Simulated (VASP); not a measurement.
**TaC: single point with LDA**

TaC:

```
Ta C
1.0
     0.00000    2.20722    2.20722
     2.20722    0.00000    2.20722
     2.20722    2.20722    0.00000
Ta C
1 1
Direct
  0.00000 0.00000 0.00000
  0.50000 0.50000 0.50000
```

- Program: VASP 6.6.1
- Task: single point
- Functional: LDA
- Potentials or basis: VASP PAW LDA potentials, release 64 (Ta_pv, C)
- Cutoff: 600 eV
- k mesh: 16 × 16 × 16
- Occupations: fermi-dirac, width 0.15 eV
- Spin: no spin polarisation
- Dipole correction: no
- Further INCAR settings: ALGO = Normal; EDIFF = 1e-06; NBANDS = 14

```
Pressure               : 1.7 GPa
Band gap on the k mesh : zero (an odd number of electrons rules out a gap without spin polarisation)
```

Levels at points of the mesh, in eV from the Fermi level:
```
           k point  band 6  band 7  band 8  band 9  band 10  band 11
(0.00, 0.00, 0.00)   -1.41   -1.41   -0.44   -0.44    -0.44     0.66
(0.50, 0.00, 0.00)   -5.61   -5.61    2.80    2.80     3.83     5.63
(0.50, 0.50, 0.00)   -4.50   -1.69   -1.69    2.70     4.23     4.23
```

It took 3.3 min on 1 thread of Intel Xeon 8259CL, with other jobs on the host, peak memory 0.16 GiB.

Caveat: spin-orbit coupling is left out, which moves the levels of the heavy elements; an odd number of electrons without spin polarisation forces a metal; a magnetic or distorted state may lie lower.
